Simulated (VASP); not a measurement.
# HfC (Fm-3m) in VASP: settings compared

The runs below take HfC through elastic constants, density of states, with PBEsol, PBEsol+U, PBE.

All numbers are computed with VASP 6.6.1; they aren't measurements. Logs are shortened: lines on timing, memory, paths and dates and some standing lists are left out, and cuts for length are marked.

## (1) The cell of the first run

Symmetry: Fm-3m, No. 225, cubic system. The conventional cell has a = 4.650 Å, b = 4.650 Å, c = 4.650 Å, α = 90.00°, β = 90.00°, γ = 90.00°. Within 3.1 Å of Hf (site symmetry m-3m) lie 6 C at 2.33 Å. Within 3.1 Å of C (site symmetry m-3m) lie 6 Hf at 2.33 Å.

## (2) Elastic constants, PBEsol

Contents of INCAR:

```
SYSTEM = HfC
ALGO = Normal
EDIFF = 1E-8
ENCUT = 600
GGA = PS
IBRION = 6
ISIF = 3
ISMEAR = -1
LASPH = .TRUE.
LCHARG = .FALSE.
LREAL = .FALSE.
LWAVE = .FALSE.
NELM = 60
NFREE = 2
NSW = 1
POTIM = 0.015
PREC = Accurate
SIGMA = 0.05
```

Contents of KPOINTS:

```
k-points
0
G
  7 7 7
  0 0 0
```

Contents of POSCAR:

```
HfC
1.0
    0.0000000000      2.3250000000      2.3250000000
    2.3250000000      0.0000000000      2.3250000000
    2.3250000000      2.3250000000      0.0000000000
Hf C
1 1
Direct
    0.5000000000      0.5000000000      0.5000000000
    0.0000000000      0.0000000000      0.0000000000
```

Potentials or basis: VASP PAW PBE potentials, release 64 (Hf_pv, C).

Started as:

```
$ cat potpaw_PBE.64/Hf_pv/POTCAR potpaw_PBE.64/C/POTCAR > POTCAR
$ mpirun -np 1 vasp_std > vasp.out
```

OUTCAR:

```text
SYSTEM = HfC
   EDIFF = 1E-8
   ENCUT = 600
   GGA = PS
   IBRION = 6
   ISIF = 3
   ISMEAR = -1
   LASPH = .TRUE.
   LREAL = .FALSE.
   NELM = 60
   NFREE = 2
   NSW = 1
   POTIM = 0.015
   PREC = Accurate

 ion  position               nearest neighbor table
   1  0.500  0.500  0.500-   2 2.33   2 2.33   2 2.33   2 2.33   2 2.33   2 2.33
   2  0.000  0.000  0.000-   1 2.33   1 2.33   1 2.33   1 2.33   1 2.33   1 2.33

  LATTYP: Found a face centered cubic cell.
 ALAT       =     4.6500000000

  Lattice vectors:

 A1 = (   0.0000000000,   2.3250000000,   2.3250000000)
 A2 = (   2.3250000000,   0.0000000000,   2.3250000000)
 A3 = (   2.3250000000,   2.3250000000,   0.0000000000)

Analysis of symmetry for initial positions (statically):
=====================================================================
 Subroutine PRICEL returns:
 Original cell was already a primitive cell.

 Routine SETGRP: Setting up the symmetry group for a
 face centered cubic supercell.

 Subroutine GETGRP returns: Found 48 space group operations
 (whereof 48 operations were pure point group operations)
 out of a pool of 48 trial point group operations.

The static configuration has the point symmetry O_h .

Analysis of symmetry for dynamics (positions and initial velocities):
=====================================================================
 Subroutine PRICEL returns:
 Original cell was already a primitive cell.

 Routine SETGRP: Setting up the symmetry group for a
 face centered cubic supercell.

 Subroutine GETGRP returns: Found 48 space group operations
 (whereof 48 operations were pure point group operations)
 out of a pool of 48 trial point group operations.

The dynamic configuration has the point symmetry O_h .

 Subroutine INISYM returns: Found 48 space group operations
 (whereof 48 operations are pure point group operations),
 and found     1 'primitive' translations

----------------------------------------------------------------------------------------

                                     Primitive cell

  volume of cell :      25.1362

  direct lattice vectors                    reciprocal lattice vectors
     0.000000000  2.325000000  2.325000000    -0.215053763  0.215053763  0.215053763
     2.325000000  0.000000000  2.325000000     0.215053763 -0.215053763  0.215053763
     2.325000000  2.325000000  0.000000000     0.215053763  0.215053763 -0.215053763

  length of vectors
     3.288046533  3.288046533  3.288046533     0.372484045  0.372484045  0.372484045

  position of ions in fractional coordinates (direct lattice)
     0.500000000  0.500000000  0.500000000
     0.000000000  0.000000000  0.000000000

  ion indices of the primitive-cell ions
   primitive index   ion index
                 1           1
                 2           2

----------------------------------------------------------------------------------------

 KPOINTS: k-points

Automatic generation of k-mesh.
 Grid dimensions read from file:
 generate k-points for:    7    7    7

 Generating k-lattice:

  Cartesian coordinates                     Fractional coordinates (reciprocal lattice)
    -0.030721966  0.030721966  0.030721966     0.142857143  0.000000000  0.000000000
     0.030721966 -0.030721966  0.030721966     0.000000000  0.142857143  0.000000000
     0.030721966  0.030721966 -0.030721966     0.000000000  0.000000000  0.142857143

[... 101 lines left out ...]

------------------------ aborting loop because EDIFF is reached ----------------------------------------

  FORCE on cell =-STRESS in cart. coord.  units (eV):
  Direction    XX          YY          ZZ          XY          YZ          ZX
  --------------------------------------------------------------------------------------
  -------------------------------------------------------------------------------------
  Total       -1.0983853     -1.0983853     -1.0983853      0.0000000     -0.0000000      0.0000000
  in kB      -70.0110240    -70.0110240    -70.0110240      0.0000000     -0.0000000      0.0000000
  external PRESSURE =     -70.0110240 kB  Pullay stress =       0.0000000 kB
[... 89 lines left out ...]
  FREE ENERGIE OF THE ION-ELECTRON SYSTEM (eV)
  ---------------------------------------------------
  free  energy   TOTEN  =       -22.1822859974 eV

  energy  without entropy=      -22.1784003052  energy(sigma->0) =      -22.18034315

[... ionic steps 4 to 14 ...]

--------------------------------------- Ionic step       15  -------------------------------------------

 number of electron      14.0000000 magnetization

------------------------ aborting loop because EDIFF is reached ----------------------------------------
[... 67 lines left out ...]
--------------------------------------- Ionic step       17  -------------------------------------------

 number of electron      14.0000001 magnetization

 Free energy of the ion-electron system (eV)
  ---------------------------------------------------
  ext. energy  EPLUGINS =         0.00000000
  ---------------------------------------------------
  free energy    TOTEN  =       -22.17333532 eV

  energy without entropy =      -22.16867158  energy(sigma->0) =      -22.17100345

 E-fermi :   5.7001     XC(G=0): -12.4198

 val. band max:        5.6872658120   @ k =   0.1429   0.1429   0.0000
 cond. band min:       6.2314956985   @ k =   0.0000  -0.4286   0.4286
 fundamental gap:      0.5442298865
 Fermi energy:         5.7000738770

 k-point     1 :       0.0000    0.0000    0.0000
  band No.  band energies     occupation
      1     -23.6971      2.00000
      2     -23.6970      2.00000
      3     -23.6970      2.00000
      4      -6.4794      2.00000
      5       6.8129      0.00000
      6       6.8129      0.00000
      7       6.8325      0.00000
      8       7.1495      0.00000
      9       7.1761      0.00000
     10       7.1761      0.00000
     11       9.1692      0.00000
[... 309 lines left out ...]
 k-point    24 :       0.0000   -0.4286    0.1429
  band No.  band energies     occupation
      1     -24.3300      2.00000
      2     -23.8611      2.00000
      3     -23.7859      2.00000
      4      -2.9979      2.00000
      5       0.1830      2.00000
      6       2.9857      2.00000
      7       3.0443      2.00000
      8      10.1642      0.00000
      9      10.8485      0.00000
     10      11.0744      0.00000
     11      14.1401      0.00000

 [... further k-points ...]
[... 5 lines left out ...]
  --------------------------------------------------------------------------------------
  -------------------------------------------------------------------------------------
  Total       -1.0889519     -1.0998977     -1.0998977      0.0000000      0.0000000     -0.0000000
  in kB      -69.4097369    -70.1074235    -70.1074235      0.0000000      0.0000000     -0.0000000
  external PRESSURE =     -69.8748613 kB  Pullay stress =       0.0000000 kB
[... 17 lines left out ...]
  FREE ENERGIE OF THE ION-ELECTRON SYSTEM (eV)
  ---------------------------------------------------
  free  energy   TOTEN  =       -22.1733353224 eV

  energy  without entropy=      -22.1686715791  energy(sigma->0) =      -22.17100345

 INTERNAL STRAIN TENSORS FROM STRAINED CELLS
 ============================================

 INTERNAL STRAIN TENSOR FOR ION    1 for displacements in x,y,z  (eV/Angst):
          X           Y           Z          XY          YZ          ZX
  --------------------------------------------------------------------------------
  x     0.00000     0.00000    -0.00000     0.00000     0.00000    -0.00000
  y    -0.00000     0.00000     0.00000    -0.00000     0.00000     0.00000
  z     0.00000    -0.00000    -0.00000     0.00000    -0.00000     0.00000

 INTERNAL STRAIN TENSORS FROM DISPLACED ATOMS
 ============================================

 INTERNAL STRAIN TENSOR FOR ION    1 for displacements in x,y,z  (eV/Angst):
          X           Y           Z          XY          YZ          ZX
  --------------------------------------------------------------------------------
  x     0.00000     0.00000     0.00000     0.00000     0.00000     0.00000
  y     0.00000     0.00000     0.00000     0.00000     0.00000     0.00000
  z     0.00000     0.00000     0.00000     0.00000     0.00000     0.00000

 INTERNAL STRAIN TENSOR FOR ION    2 for displacements in x,y,z  (eV/Angst):
          X           Y           Z          XY          YZ          ZX
  --------------------------------------------------------------------------------
  x     0.00000     0.00000     0.00000     0.00000     0.00000     0.00000
  y     0.00000     0.00000     0.00000     0.00000     0.00000     0.00000
  z     0.00000     0.00000     0.00000     0.00000     0.00000     0.00000

 Eigenvectors and eigenvalues of the dynamical matrix
 ----------------------------------------------------

   1 f  =   13.133480 THz    82.520092 2PiTHz  438.085753 cm-1    54.315686 meV
             X         Y         Z           dx          dy          dz
      2.325000  2.325000  2.325000     0.000000    0.251137    0.000000
      0.000000  0.000000  0.000000     0.000000   -0.967951    0.000000
[... 21 lines left out ...]
   6 f/i=    0.000550 THz     0.003458 2PiTHz    0.018358 cm-1     0.002276 meV
             X         Y         Z           dx          dy          dz
      2.325000  2.325000  2.325000     0.000000    0.000000    0.967951
      0.000000  0.000000  0.000000     0.000000    0.000000    0.251137

--------------------------------------------------------------------------------------------------------

 ELASTIC MODULI CONTR FROM IONIC RELAXATION (kBar)
 Direction    XX          YY          ZZ          XY          YZ          ZX
 --------------------------------------------------------------------------------
 XX           0.0000      0.0000      0.0000      0.0000      0.0000      0.0000
 YY           0.0000      0.0000      0.0000      0.0000      0.0000      0.0000
 ZZ           0.0000      0.0000      0.0000      0.0000      0.0000      0.0000
 XY           0.0000      0.0000      0.0000      0.0000      0.0000      0.0000
 YZ           0.0000      0.0000      0.0000      0.0000      0.0000      0.0000
 ZX           0.0000      0.0000      0.0000      0.0000      0.0000      0.0000
 --------------------------------------------------------------------------------

 TOTAL ELASTIC MODULI (kBar)
 Direction    XX          YY          ZZ          XY          YZ          ZX
 --------------------------------------------------------------------------------
 XX        4629.1947   1180.3405   1180.3405     -0.0000      0.0000      0.0000
 YY        1180.3405   4629.1947   1180.3405      0.0000      0.0000      0.0000
 ZZ        1180.3405   1180.3405   4629.1947      0.0000      0.0000     -0.0000
 XY          -0.0000      0.0000      0.0000   1578.7576     -0.0000      0.0000
 YZ           0.0000      0.0000      0.0000     -0.0000   1578.7576      0.0000
 ZX           0.0000      0.0000     -0.0000      0.0000      0.0000   1578.7576
 --------------------------------------------------------------------------------
```

It took 2.4 min on 1 thread of Intel Xeon 6975P-C (Granite Rapids), shared host; peak memory 0.21 GiB.

Results:

```yaml
Elastic_constants_C11_C12_C44: 456, 111, 158 GPa
Voigt_bulk_modulus: 226 GPa
Highest_phonon_frequency_at_Γ_LO-TO_splitting_left_out: 438 cm⁻¹
```

Phonon frequencies in cm⁻¹ (negative: imaginary):
```csv
q point,frequencies
"(0.000, 0.000, 0.000)",0 0 0 438 438 438
```

Elastic tensor in Voigt notation (GPa, in the Cartesian axes of the cell as first typed):
```
456 111 111   0   0   0
111 456 111   0   0   0
111 111 456   0   0   0
  0   0   0 158   0   0
  0   0   0   0 158   0
  0   0   0   0   0 158
```

Clamped-ion elastic tensor (GPa):
```
456 111 111   0   0   0
111 456 111   0   0   0
111 111 456   0   0   0
  0   0   0 158   0   0
  0   0   0   0 158   0
  0   0   0   0   0 158
```

On the elastic constants: the cell is under a tension of 7.0 GPa (a pressure of −7.0 GPa), the mean of the first three numbers on OUTCAR's first "in kB" line. With IBRION = 6, VASP's tables follow a convention in which the nine constants of the upper-left block (C11, C12, …, C33) lack the cell's pressure, while stability, moduli and sound speeds follow from the slopes of stress against strain, which include it. So 7.0 GPa was taken from those nine, and the others, such as C44, are unchanged. That makes C11 456 GPa in place of 463, and the Voigt bulk modulus 226 GPa in place of 233. The table in the OUTCAR excerpt is as VASP printed it.

Caveat: the cell is under stress, which shifts elastic constants; the PAW data sets were made with another functional, which shifts forces and pressure a little; spin-orbit coupling is left out, which moves the levels of the heavy elements.

(Continued in part 2 of 2.)
